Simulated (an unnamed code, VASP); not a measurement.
# Pt in VASP and in the unnamed code

```
Pt
1.0
     0.00000    1.94743    1.94743
     1.94743    0.00000    1.94743
     1.94743    1.94743    0.00000
Pt
1
Direct
  0.00000 0.00000 0.00000
```

Alike in both runs: task single point; functional LDA; k mesh 14 × 14 × 14; no spin polarisation.

```csv
,VASP,unnamed code
version,VASP 6.6.1,unnamed code
potentials or method,"VASP PAW LDA potentials, release 64 (Pt), cutoff 520 eV","plane waves (420 eV) with PAW, scalar-relativistic"
occupations,"methfessel-paxton of order 1, width 0.2 eV","cold, width 0.2 eV"
valence electrons in the cell,10,18
```

VASP gave:

```
pressure (GPa) : 0.3
```

What did the unnamed code give for the same quantities?

Pressure (GPa): -0.5.

LDA's correlation is that of Perdew and Zunger in VASP and of Perdew and Wang (1992) in the unnamed code. VASP's potentials hold 10 valence electrons a cell and the unnamed code's 18, so a difference there can come from the potentials and not from the codes.

Spin-orbit coupling is off throughout.

How long it took:

- unnamed code: 0.62 s of wall time on 2 threads of an Arm Neoverse V2, started by `dft run input.yaml --threads 2 --pin off --max-ram 5120MiB --backend cpu --events-out ev --progress --plain --runs-dir out`.

Each time is that of a single run on a host shared with other jobs, which can slow it. A run may also have computed things that aren't shown. The unnamed code was a development build. These times show the scale of the cost.
